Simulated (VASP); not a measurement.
Pd:

```xyz
1
Lattice="0.0000 1.9465 1.9465 1.9465 0.0000 1.9465 1.9465 1.9465 0.0000" Properties=species:S:1:pos:R:3 pbc="T T T"
Pd    0.0000    0.0000    0.0000
```

Base run:

```yaml
Program: VASP 6.6.1
Functional: PBE
Potentials_or_basis: VASP PAW PBE potentials, release 64 (Pd)
Cutoff: 500 eV
k_mesh: 30 × 30 × 30
Occupations: gaussian, width 0.1 eV
Spin: no spin polarisation
```

Its results: band gap on the k mesh zero (bands 5 and 6 overlap by 1.59 eV); pressure 6.9 GPa.

The run is repeated on the same cell with these changes: k mesh from 30 × 30 × 30 to 6 × 6 × 6. What comes out?

Band gap on the k mesh zero (bands 5 and 6 overlap by 1.57 eV); pressure 5.4 GPa.

Caveats: some runs use coarse meshes; the cell stands under pressure (at least some runs).

Run times: of two timed runs behind this (PBE single point), the shorter took 3.3 s of wall time and the longer 71 s, on one MPI rank of Intel Xeon (Emerald Rapids) or Intel Xeon 8481C. The hosts were shared, so the times are rough.
